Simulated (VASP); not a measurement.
# Al3InAs4 (I-42m) in VASP: single point with PBE

Aim: the single point of Al3InAs4 with PBE.

All numbers are computed with VASP 6.6.1; they aren't measurements. Logs are shortened: lines on timing, memory, paths and dates and some standing lists are left out, and cuts for length are marked.

**1. The cell of the first run**

It takes space group I-42m (No. 121, tetragonal). The conventional cell has a = 5.778 Å, b = 5.778 Å, c = 11.539 Å, α = 90.00°, β = 90.00°, γ = 90.00°. Within 3.3 Å of Al (site symmetry -4) lie 4 As at 2.47 Å. Al (site symmetry -42m) has 4 As at 2.45 Å within 3.2 Å. Within 3.5 Å of In (site symmetry -42m) lie 4 As at 2.63 Å. Within 3.2 Å of As (site symmetry m) lie 3 Al at 2.45 to 2.47 Å and 1 In at 2.63 Å.

**2. Single point, PBE (24.08 Å³/atom)**

INCAR reads:

```
SYSTEM = Al3InAs4
PREC     = Accurate       ! precision mode
ENCUT    = 500            ! plane-wave cutoff, eV
EDIFF    = 1E-6           ! SCF threshold, eV
ISMEAR   = 0              ! smearing method
SIGMA    = 0.02           ! smearing width, eV
LREAL    = .FALSE.        ! projectors in reciprocal space
LASPH    = .TRUE.         ! aspherical terms in the spheres
NELM     = 120            ! most SCF steps
ALGO     = Normal         ! electronic algorithm
ISIF     = 2              ! what is computed and relaxed
LWAVE    = .FALSE.        ! write WAVECAR
LCHARG   = .TRUE.         ! write CHGCAR
GGA      = PE             ! functional
LELF     = .TRUE.         ! ELF
LVHAR    = .TRUE.       
NBANDS   = 31             ! bands
GGA_COMPAT= .FALSE.
```

KPOINTS reads:

```
regular mesh
0
G
  8 8 8
  0 0 0
```

POSCAR reads:

```
Al3InAs4
1.0
   -2.8891689479      2.8891689479      5.7695733362
    2.8891689479     -2.8891689479      5.7695733362
    2.8891689479      2.8891689479     -5.7695733362
Al In As
3 1 4
Direct
    0.7500000000      0.2500000000      0.5000000000
    0.5000000000      0.5000000000      0.0000000000
    0.2500000000      0.7500000000      0.5000000000
    0.0000000000      0.0000000000      0.0000000000
    0.8670580000      0.3940040000      0.0000000000
    0.6059960000      0.6059960000      0.4730540000
    0.3940040000      0.8670580000      0.0000000000
    0.1329420000      0.1329420000      0.5269460000
```

Potentials or basis: VASP PAW PBE potentials, release 64 (Al, In_d, As).

The run is started by

```bash
$ cat potpaw_PBE.64/Al/POTCAR potpaw_PBE.64/In_d/POTCAR potpaw_PBE.64/As/POTCAR > POTCAR
$ mpirun -np 1 vasp_std > vasp.out
```

OUTCAR:

```text
SYSTEM = Al3InAs4
   PREC = Accurate
   ENCUT = 500
   EDIFF = 1E-6
   ISMEAR = 0
   LREAL = .FALSE.
   LASPH = .TRUE.
   NELM = 120
   ISIF = 2
   GGA = PE

 ion  position               nearest neighbor table
   1  0.750  0.250  0.500-   5 2.47   6 2.47   8 2.47   7 2.47
   2  0.500  0.500  0.000-   5 2.45   6 2.45   7 2.45   8 2.45
   3  0.250  0.750  0.500-   6 2.47   7 2.47   8 2.47   5 2.47
   4  0.000  0.000  0.000-   5 2.63   7 2.63   6 2.63   8 2.63
   5  0.867  0.394  0.000-   2 2.45   3 2.47   1 2.47   4 2.63
   6  0.606  0.606  0.473-   2 2.45   1 2.47   3 2.47   4 2.63
   7  0.394  0.867  0.000-   2 2.45   1 2.47   3 2.47   4 2.63
   8  0.133  0.133  0.527-   2 2.45   1 2.47   3 2.47   4 2.63

  LATTYP: Found a body centered tetragonal cell.
 ALAT       =     5.7783378958
 C/A-ratio  =     1.9969664081

  Lattice vectors:

 A1 = (  -2.8891689479,   2.8891689479,   5.7695733362)
 A2 = (   2.8891689479,  -2.8891689479,   5.7695733362)
 A3 = (   2.8891689479,   2.8891689479,  -5.7695733362)

Analysis of symmetry for initial positions (statically):
=====================================================================
 Subroutine PRICEL returns:
 Original cell was already a primitive cell.

 Routine SETGRP: Setting up the symmetry group for a
 body centered tetragonal supercell.

 Subroutine GETGRP returns: Found  8 space group operations
 (whereof  8 operations were pure point group operations)
 out of a pool of 16 trial point group operations.

The static configuration has the point symmetry D_2d.

Analysis of symmetry for dynamics (positions and initial velocities):
=====================================================================
 Subroutine PRICEL returns:
 Original cell was already a primitive cell.

 Routine SETGRP: Setting up the symmetry group for a
 body centered tetragonal supercell.

 Subroutine GETGRP returns: Found  8 space group operations
 (whereof  8 operations were pure point group operations)
 out of a pool of 16 trial point group operations.

The dynamic configuration has the point symmetry D_2d.

 Subroutine INISYM returns: Found  8 space group operations
 (whereof  8 operations are pure point group operations),
 and found     1 'primitive' translations

----------------------------------------------------------------------------------------

                                     Primitive cell

  volume of cell :     192.6414

  direct lattice vectors                    reciprocal lattice vectors
    -2.889168948  2.889168948  5.769573336     0.000000000  0.173060146  0.086661521
     2.889168948 -2.889168948  5.769573336     0.173060146  0.000000000  0.086661521
     2.889168948  2.889168948 -5.769573336     0.173060146  0.173060146  0.000000000

  length of vectors
     7.069835281  7.069835281  7.069835281     0.193545946  0.193545946  0.244744006

  position of ions in fractional coordinates (direct lattice)
     0.750000000  0.250000000  0.500000000
     0.500000000  0.500000000  0.000000000
     0.250000000  0.750000000  0.500000000
     0.000000000  0.000000000  0.000000000
     0.867058000  0.394004000  0.000000000
     0.605996000  0.605996000  0.473054000
     0.394004000  0.867058000  0.000000000
     0.132942000  0.132942000  0.526946000

  ion indices of the primitive-cell ions
   primitive index   ion index
                 1           1
                 2           2
                 3           3
                 4           4
                 5           5
                 6           6
                 7           7
                 8           8

----------------------------------------------------------------------------------------

 KPOINTS: regular mesh

Automatic generation of k-mesh.
 Grid dimensions read from file:
 generate k-points for:    8    8    8

 Generating k-lattice:

  Cartesian coordinates                     Fractional coordinates (reciprocal lattice)
     0.000000000  0.021632518  0.010832690     0.125000000  0.000000000 -0.000000000
     0.021632518  0.000000000  0.010832690     0.000000000  0.125000000 -0.000000000
     0.021632518  0.021632518  0.000000000     0.000000000  0.000000000  0.125000000

  Length of vectors
     0.024193243  0.024193243  0.030593001

  Shift w.r.t. Gamma in fractional coordinates (k-lattice)
     0.000000000  0.000000000  0.000000000

 Subroutine IBZKPT returns following result:
 ===========================================

 Found     59 irreducible k-points:

 Following reciprocal coordinates:
            Coordinates               Weight
  0.000000  0.000000  0.000000      1.000000
  0.125000  0.000000 -0.000000      8.000000
  0.250000  0.000000 -0.000000      8.000000
  0.375000  0.000000 -0.000000      8.000000
  0.500000  0.000000 -0.000000      4.000000
  0.125000  0.125000 -0.000000      8.000000
[... 16 lines left out ...]
  0.250000  0.125000  0.125000     16.000000
  0.375000  0.125000  0.125000      8.000000
 [... further k-points ...]
   k-points           NKPTS =     59   k-points in BZ     NKDIM =     59   number of bands    NBANDS=     31
   number of dos      NEDOS =    301   number of ions     NIONS =      8
   total plane-waves  NPLWV = 157464
   dimension x,y,z NGX =    54 NGY =   54 NGZ =   54
   dimension x,y,z NGXF=   108 NGYF=  108 NGZF=  108
   ions per type =               3   1   4
   NGX,Y,Z   is equivalent  to a cutoff of  12.70, 12.70, 12.70 a.u.
   NGXF,Y,Z  is equivalent  to a cutoff of  25.40, 25.40, 25.40 a.u.
 SYSTEM =  Al3InAs4
   PREC   = accura    normal or accurate (medium, high low for compatibility)
   ISTART =      0    job   : 0-new  1-cont  2-samecut
   ICHARG =      2    charge: 1-file 2-atom 10-const
   ISPIN  =      1    spin polarized calculation?
   LNONCOLLINEAR =      F non collinear calculations
   LSORBIT =      F    spin-orbit coupling
   LASPH  =      T    aspherical Exc in radial PAW
   ENCUT  =  500.0 eV  36.75 Ry    6.06 a.u.  12.89 12.89 12.89*2*pi/ulx,y,z
   NELM   =    120;   NELMIN=  2; NELMDL= -5     # of ELM steps
   EDIFF  = 0.1E-05   stopping-criterion for ELM
   LREAL  =      F    real-space projection
   EDIFFG = 0.1E-04   stopping-criterion for IOM
   NSW    =      0    number of steps for IOM
   IBRION =     -1    ionic relax: 0-MD 1-quasi-New 2-CG
   NFREE  =      0    steps in history (QN), initial steepest desc. (CG)
   ISIF   =      2    stress and relaxation
   ISYM   =      2    0-nonsym 1-usesym 2-fastsym
   POTIM  = 0.5000    time-step for ionic-motion
   TEBEG  =    0.0;   TEEND  =   0.0 temperature during run
   PSTRESS=    0.0 pullay stress
   NELECT =      42.0000    total number of electrons
   NUPDOWN=      -1.0000    fix difference up-down
   EMIN   =  10.00;   EMAX   =-10.00  energy-range for DOS
   EFERMI =   0.00;   METHOD = LEGACY
   ISMEAR =     0;   SIGMA  =   0.02  broadening in eV -4-tet -1-fermi 0-gaus
   EFERMI_NEDOS =   21; number of points for ismear=-14 and -15
   IALGO  =     38    algorithm
   IMIX   =      4    mixing-type and parameters
     AMIX     =   0.40;   BMIX     =  1.00
     AMIX_MAG =   1.60;   BMIX_MAG =  1.00
  volume/ion in A,a.u.               =      24.08       162.50
  Fermi-wavevector in a.u.,A,eV,Ry     =   0.985314  1.861974 13.209135  0.970844
  Thomas-Fermi vector in A             =   2.116612
   LORBIT       =      0    0 simple, 1 ext, 2 COOP (PROOUT), +10 PAW based schemes
   GGA     = PE    functional components
   LHFCALC =     F    Hartree Fock is set to
   AEXX    =    0.0000 exact exchange contribution
   IVDW    =     0    specifies the selected vdW correction
   LEPSILON=     F    determine dielectric tensor
   LRPA    =     F    only Hartree local field effects (RPA)
 non-spin polarized calculation
 Gauss-broadening in eV      SIGMA  =   0.02
  energy-cutoff  :      500.00
  volume of cell :      192.64
 maximum number of plane-waves:      4954
 NGX is ok and might be reduce to    54

 number of electron      42.0000003 magnetization

 Free energy of the ion-electron system (eV)
  ---------------------------------------------------
  ext. energy  EPLUGINS =         0.00000000
  ---------------------------------------------------
  free energy    TOTEN  =       -35.79903032 eV

  energy without entropy =      -35.79903032  energy(sigma->0) =      -35.79903032

 E-fermi :   4.1202     XC(G=0):  -9.0409

 val. band max:        3.9866947295   @ k =   0.0000   0.0000   0.0000
 cond. band min:       5.3470524465   @ k =   0.0000   0.0000   0.0000
 fundamental gap:      1.3603577171
 Fermi energy:         4.1202076740

 k-point     1 :       0.0000    0.0000    0.0000
  band No.  band energies     occupation
      1     -10.1130      2.00000
      2     -10.1099      2.00000
      3     -10.1099      2.00000
      4      -9.9883      2.00000
      5      -9.9836      2.00000
      6      -7.8146      2.00000
[... 23 lines left out ...]
     30       9.1932      0.00000
     31       9.3916      0.00000

 k-point     2 :       0.1250    0.0000   -0.0000
  band No.  band energies     occupation
      1     -10.1136      2.00000
      2     -10.1104      2.00000
      3     -10.1103      2.00000
      4      -9.9881      2.00000
      5      -9.9835      2.00000
      6      -7.7500      2.00000
[... 23 lines left out ...]
     30       8.9428      0.00000
     31       9.3350      0.00000

 k-point     3 :       0.2500    0.0000   -0.0000
  band No.  band energies     occupation
      1     -10.1150      2.00000
      2     -10.1119      2.00000
      3     -10.1112      2.00000
      4      -9.9876      2.00000
      5      -9.9830      2.00000
      6      -7.5611      2.00000
[... 703 lines left out ...]
     30       9.2741      0.00000
     31       9.8165      0.00000

 k-point    24 :       0.3750    0.1250    0.1250
  band No.  band energies     occupation
      1     -10.1202      2.00000
      2     -10.1143      2.00000
      3     -10.1133      2.00000
      4      -9.9858      2.00000
      5      -9.9821      2.00000
      6      -6.7718      2.00000
[... 23 lines left out ...]
     30       9.3822      0.00000
     31       9.6369      0.00000

 [... further k-points ...]

------------------------ aborting loop because EDIFF is reached ----------------------------------------

  FORCE on cell =-STRESS in cart. coord.  units (eV):
  Direction    XX          YY          ZZ          XY          YZ          ZX
  --------------------------------------------------------------------------------------
  -------------------------------------------------------------------------------------
  Total        2.5954415      2.5954415      2.5860381      0.0000000      0.0000000      0.0000000
  in kB       21.5860048     21.5860048     21.5077970      0.0000000      0.0000000      0.0000000
  external PRESSURE =      21.5599355 kB  Pullay stress =       0.0000000 kB

 VOLUME and BASIS-vectors are now :
 -----------------------------------------------------------------------------
  energy-cutoff  :      500.00
  volume of cell :      192.64
      direct lattice vectors                 reciprocal lattice vectors
    -2.889168948  2.889168948  5.769573336     0.000000000  0.173060146  0.086661521
     2.889168948 -2.889168948  5.769573336     0.173060146  0.000000000  0.086661521
     2.889168948  2.889168948 -5.769573336     0.173060146  0.173060146  0.000000000

 POSITION                                       TOTAL-FORCE (eV/Angst)
 -----------------------------------------------------------------------------------
      0.00000      2.88917      2.88479        -0.000000      0.000000      0.000000
      0.00000      0.00000      5.76957        -0.000000      0.000000      0.000000
      2.88917      0.00000      2.88479        -0.000000      0.000000      0.000000
      0.00000      0.00000      0.00000        -0.000000      0.000000      0.000000
     -1.36673      1.36673      7.27579         0.002890     -0.002890      0.007635
      1.36673      1.36673      4.26336        -0.002890     -0.002890     -0.007635
      1.36673     -1.36673      7.27579        -0.002890      0.002890      0.007635
      1.52244      1.52244     -1.50622         0.002890      0.002890     -0.007635
 -----------------------------------------------------------------------------------
    total drift:                               -0.000001     -0.000001     -0.000000

  FREE ENERGIE OF THE ION-ELECTRON SYSTEM (eV)
  ---------------------------------------------------
  free  energy   TOTEN  =       -35.7990303195 eV

  energy  without entropy=      -35.7990303195  energy(sigma->0) =      -35.79903032
```

Wall time 11 min (1 thread of Oxide Virtual Turin-like, shared host); peak memory 0.57 GiB.

What came out:

| Quantity | Value |
| --- | --- |
| Free energy | -35.7990 eV |
| Pressure | 2.2 GPa |
| Largest force | 0.009 eV/Å |
| Band gap on the k mesh | 1.36 eV |

Forces in eV/Å, atoms in the order of the input:
```
Al   0.000  0.000  0.000
Al   0.000  0.000  0.000
Al   0.000  0.000  0.000
In   0.000  0.000  0.000
As   0.003 -0.003  0.008
As  -0.003 -0.003 -0.008
As  -0.003  0.003  0.008
As   0.003  0.003 -0.008
```

Caveat: spin-orbit coupling is left out, which moves the levels of the heavy elements.
